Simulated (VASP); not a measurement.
# MgRh16 in VASP: single point with PBE+D3(BJ)

Aim: the single point of MgRh16 with PBE+D3(BJ).

Everything below comes from runs of VASP 6.6.1. Logs are shortened: lines on timing, memory, paths and dates and some standing lists are left out, and cuts for length are marked.

## Step 1: The cell of the first run

The cell holds a slab with vacuum, 17 atoms: a = 7.600 Å, b = 5.374 Å, c = 17.031 Å, α = 90.00°, β = 90.00°, γ = 90.00°.

## Step 2: Single point, PBE+D3(BJ)

File INCAR:

```
ALGO     = Normal         # electronic algorithm
EDIFF    = 1E-6           # SCF threshold, eV
ENCUT    = 520            # plane-wave cutoff, eV
GGA      = PE             # functional
ISIF     = 2              # what is computed and relaxed
ISMEAR   = -1             # smearing method
IVDW     = 12             # dispersion correction
LASPH    = True           # aspherical terms in the spheres
LCHARG   = False          # write CHGCAR
LREAL    = Auto         
LUSENCCL = False        
LWAVE    = False          # write WAVECAR
NBANDS   = 135            # bands
NELM     = 80             # most SCF steps
PREC     = Accurate       # precision mode
SIGMA    = 0.05           # smearing width, eV
```

File KPOINTS:

```
k-points
0
Gamma
  2 3 1
```

File POSCAR:

```
MgRh16
1.0
    7.6000000000      0.0000000000      0.0000000000
    0.0000000000      5.3740120000      0.0000000000
    0.0000000000      0.0000000000     17.0305090000
Rh Mg
16 1
Direct
    0.2500000000      0.2500000000      0.0587182098
    0.7500000000      0.2500000000      0.0587182098
    0.2500000000      0.7500000000      0.0587182098
    0.7500000000      0.7500000000      0.0587182098
   -0.0028184211     -0.0000154447      0.1273684774
    0.5028165789     -0.0000156308      0.1273654240
   -0.0035076316      0.5000124674      0.1294510927
    0.5035068421      0.5000124674      0.1294553204
    0.2499980263      0.2586609408      0.2105956434
    0.7499990789      0.2506269059      0.2160774525
    0.2499981579      0.7412705815      0.2106898273
    0.7499989474      0.7494709725      0.2161238399
    0.0187467105      0.0000087458      0.2823199236
    0.4812488158      0.0000089319      0.2823205695
    0.0037240789      0.4999568293      0.2862957883
    0.4962700000      0.4999573875      0.2863019537
    0.7499939474      0.9999179384      0.3673778042
```

Potentials or basis: VASP PAW PBE potentials, release 64 (Rh_pv, Mg).

On the command line:

```
$ cat potpaw_PBE.64/Rh_pv/POTCAR potpaw_PBE.64/Mg/POTCAR > POTCAR
$ mpirun -np 1 vasp_std > vasp.out
```

OUTCAR:

```text
EDIFF = 1E-6
   ENCUT = 520
   GGA = PE
   ISIF = 2
   ISMEAR = -1
   IVDW = 12
   LASPH = True
   LREAL = Auto
   NELM = 80
   PREC = Accurate
 IVDW          = 12

 ion  position               nearest neighbor table
   1  0.250  0.250  0.059-   9 2.59   6 2.62   5 2.62   7 2.64   8 2.64   3 2.69   3 2.69
   2  0.750  0.250  0.059-   6 2.59   5 2.59   7 2.60   8 2.60  10 2.68   4 2.69   4 2.69
   3  0.250  0.750  0.059-  11 2.59   6 2.62   5 2.62   7 2.64   8 2.64   1 2.69   1 2.69
   4  0.750  0.750  0.059-   6 2.59   5 2.59   7 2.60   8 2.60  12 2.68   2 2.69   2 2.69
   5  0.997  1.000  0.127-   4 2.59   2 2.59   3 2.62   1 2.62  13 2.64   7 2.69   7 2.69  10 2.76
                            12 2.76   9 2.76  11 2.76
   6  0.503  1.000  0.127-   4 2.59   2 2.59   3 2.62   1 2.62  14 2.64   8 2.69   8 2.69  10 2.76
                            12 2.76   9 2.76  11 2.76
   7  0.996  0.500  0.129-   4 2.60   2 2.60   3 2.64   1 2.64  15 2.67   5 2.69   5 2.69   9 2.70
                            11 2.70  10 2.74  12 2.74
   8  0.504  0.500  0.129-   4 2.60   2 2.60   3 2.64   1 2.64  16 2.67   6 2.69   6 2.69   9 2.70
                            11 2.70  10 2.74  12 2.74
   9  0.250  0.259  0.211-  13 2.55  14 2.55   1 2.59  11 2.59  15 2.62  16 2.62   8 2.70   7 2.70
                             5 2.76   6 2.76  11 2.78
  10  0.750  0.251  0.216-  15 2.64  16 2.64   2 2.68  12 2.68  12 2.69  13 2.69  14 2.69   8 2.74
                             7 2.74   5 2.76   6 2.76  17 2.91
  11  0.250  0.741  0.211-  13 2.55  14 2.55   3 2.59   9 2.59  15 2.62  16 2.62   8 2.70   7 2.70
                             5 2.76   6 2.76   9 2.78
  12  0.750  0.749  0.216-  15 2.64  16 2.64   4 2.68  10 2.68  10 2.69  13 2.69  14 2.69   8 2.74
                             7 2.74   5 2.76   6 2.76  17 2.91
  13  0.019  0.000  0.282-  17 2.50  11 2.55   9 2.55   5 2.64  15 2.69  15 2.69  12 2.69  10 2.69

  14  0.481  0.000  0.282-  17 2.50  11 2.55   9 2.55   6 2.64  16 2.69  16 2.69  12 2.69  10 2.69

  15  0.004  0.500  0.286-  11 2.62   9 2.62  10 2.64  12 2.64   7 2.67  13 2.69  13 2.69
  16  0.496  0.500  0.286-  11 2.62   9 2.62  10 2.64  12 2.64   8 2.67  14 2.69  14 2.69
  17  0.750  1.000  0.367-  14 2.50  13 2.50  12 2.91  10 2.91

  LATTYP: Found a simple orthorhombic cell.
 ALAT       =     5.3740120000
 B/A-ratio  =     1.4142134405
 C/A-ratio  =     3.1690493062

  Lattice vectors:

 A1 = (   0.0000000000,  -5.3740120000,   0.0000000000)
 A2 = (   7.6000000000,   0.0000000000,   0.0000000000)
 A3 = (   0.0000000000,   0.0000000000,  17.0305090000)

Analysis of symmetry for initial positions (statically):
=====================================================================
 Subroutine PRICEL returns:
 Original cell was already a primitive cell.

 Routine SETGRP: Setting up the symmetry group for a
 simple orthorhombic supercell.

 Subroutine GETGRP returns: Found  1 space group operations
 (whereof  1 operations were pure point group operations)
 out of a pool of  8 trial point group operations.

The static configuration has the point symmetry C_1 .
[... 137 lines left out ...]
   ISMEAR =    -1;   SIGMA  =   0.05  broadening in eV -4-tet -1-fermi 0-gaus
   EFERMI_NEDOS =   21; number of points for ismear=-14 and -15
   IALGO  =     38    algorithm
   IMIX   =      4    mixing-type and parameters
     AMIX     =   0.40;   BMIX     =  1.00
     AMIX_MAG =   1.60;   BMIX_MAG =  1.00
  volume/ion in A,a.u.               =      40.92       276.11
  Fermi-wavevector in a.u.,A,eV,Ry     =   1.151419  2.175866 18.038133  1.325765
  Thomas-Fermi vector in A             =   2.288077
   LORBIT       =      0    0 simple, 1 ext, 2 COOP (PROOUT), +10 PAW based schemes
   GGA     = PE    functional components
   LHFCALC =     F    Hartree Fock is set to
   AEXX    =    0.0000 exact exchange contribution
   IVDW    =    12    specifies the selected vdW correction
   LEPSILON=     F    determine dielectric tensor
   LRPA    =     F    only Hartree local field effects (RPA)
 non-spin polarized calculation
  energy-cutoff  :      520.00
  volume of cell :      695.57
 maximum number of plane-waves:     18768
 NGX is ok and might be reduce to    60

 number of electron     242.0000007 magnetization

 Free energy of the ion-electron system (eV)
  ---------------------------------------------------
  ext. energy  EPLUGINS =         0.00000000
  ---------------------------------------------------
  free energy    TOTEN  =      -105.87915779 eV

  energy without entropy =     -105.53631872  energy(sigma->0) =     -105.70773826

 E-fermi :   1.0594     XC(G=0):  -5.8832

 val. band max:        1.0582151923   @ k =   0.5000   0.0000   0.0000
 cond. band min:       1.0672273352   @ k =   0.0000   0.3333   0.0000
 fundamental gap:      0.0090121429
 Fermi energy:         1.0593665604

 k-point     1 :       0.0000    0.0000    0.0000
  band No.  band energies     occupation
      1     -45.9925      2.00000
      2     -45.9024      2.00000
      3     -45.8794      2.00000
      4     -45.8410      2.00000
      5     -45.8050      2.00000
      6     -45.7647      2.00000
[... 533 lines left out ...]
    132       1.4754      0.00049
    133       1.5598      0.00009
 [bands above 133 left out]

------------------------ aborting loop because EDIFF is reached ----------------------------------------

 Edisp (eV)   -6.56460

 E8    (eV) :    -3.0945

  FORCE on cell =-STRESS in cart. coord.  units (eV):
  Direction    XX          YY          ZZ          XY          YZ          ZX
  --------------------------------------------------------------------------------------
  -------------------------------------------------------------------------------------
  Total      -7.42350    -9.62482     0.04004    -0.00001     0.00156     0.00113
  in kB     -17.09935   -22.16988     0.09223    -0.00002     0.00359     0.00261
  external pressure =      -13.06 kB  Pullay stress =        0.00 kB

 VOLUME and BASIS-vectors are now :
 -----------------------------------------------------------------------------
  energy-cutoff  :      520.00
  volume of cell :      695.57
      direct lattice vectors                 reciprocal lattice vectors
     7.600000000  0.000000000  0.000000000     0.131578947  0.000000000  0.000000000
     0.000000000  5.374012000  0.000000000     0.000000000  0.186080716  0.000000000
     0.000000000  0.000000000 17.030509000     0.000000000  0.000000000  0.058718151

 POSITION                                       TOTAL-FORCE (eV/Angst)
 -----------------------------------------------------------------------------------
      1.90000      1.34350      1.00000        -0.000020     -0.062145     -0.120648
      5.70000      1.34350      1.00000        -0.000071      0.019083      0.079462
      1.90000      4.03051      1.00000        -0.000023      0.062358     -0.114355
      5.70000      4.03051      1.00000        -0.000066     -0.019477      0.079603
      7.57858      5.37393      2.16915        -0.005107      0.000677     -0.000194
      3.82141      5.37393      2.16910         0.005154      0.000690     -0.000025
[... 9 lines left out ...]
      3.77165      2.68678      4.87587        -0.008016      0.000939      0.015898
      5.69995      5.37357      6.25663         0.000192     -0.000049     -0.011925
 -----------------------------------------------------------------------------------
    total drift:                               -0.000060     -0.000562     -0.004766

  FREE ENERGIE OF THE ION-ELECTRON SYSTEM (eV)
  ---------------------------------------------------
  free  energy   TOTEN  =      -112.4437548329 eV

  energy  without entropy=     -112.1009157639  energy(sigma->0) =     -112.27233530
```

OSZICAR:

```text
N       E                     dE             d eps       ncg     rms          rms(c)
DAV:   1     0.248321242807E+04    0.24832E+04   -0.15246E+05  1344   0.169E+03
DAV:   2    -0.140962224901E+02   -0.24973E+04   -0.24456E+04  1156   0.488E+02
DAV:   3    -0.108180798120E+03   -0.94085E+02   -0.86974E+02  1384   0.873E+01
[... 30 lines left out ...]
DAV:  34    -0.105879148355E+03   -0.15829E-04   -0.67938E-07   740   0.236E-03    0.146E-03
DAV:  35    -0.105879153641E+03   -0.52861E-05   -0.21129E-07   607   0.192E-03    0.114E-03
DAV:  36    -0.105879155911E+03   -0.22703E-05   -0.13878E-07   620   0.167E-03    0.502E-04
DAV:  37    -0.105879157507E+03   -0.15960E-05   -0.15283E-07   600   0.776E-04    0.290E-04
DAV:  38    -0.105879157793E+03   -0.28600E-06   -0.57076E-08   620   0.437E-04
   1 F= -.11244375E+03 E0= -.11227234E+03  d E =-.342839E+00
```

Wall time 2 min (1 × NVIDIA H100 80GB with 1 thread of AMD EPYC 7R13 (Zen 3), shared host); peak memory 1.7 GiB.

What came out:

```yaml
Free_energy: -112.4438 eV
Largest_force: 0.136 eV/Å
Band_gap_on_the_k_mesh: zero (bands 121 and 122 overlap by 0.34 eV)
Dispersion_energy_per_atom: -0.386 eV
```

Forces on the atoms (eV/Å):
```
Rh   0.000 -0.062 -0.121
Rh   0.000  0.019  0.079
Rh   0.000  0.062 -0.114
Rh   0.000 -0.019  0.080
Rh  -0.005  0.001  0.000
Rh   0.005  0.001  0.000
Rh  -0.018  0.000 -0.005
Rh   0.018  0.000 -0.004
Rh   0.000 -0.032 -0.011
Rh   0.000 -0.017  0.014
Rh   0.000  0.032 -0.020
Rh   0.000  0.012  0.010
Rh  -0.015  0.001  0.036
Rh   0.015  0.001  0.035
Rh   0.008  0.001  0.017
Rh  -0.008  0.001  0.016
Mg   0.000  0.000 -0.012
```

Caveat: the k points lie up to 0.41 Å⁻¹ apart; there is no dipole correction, which matters where the two faces differ.
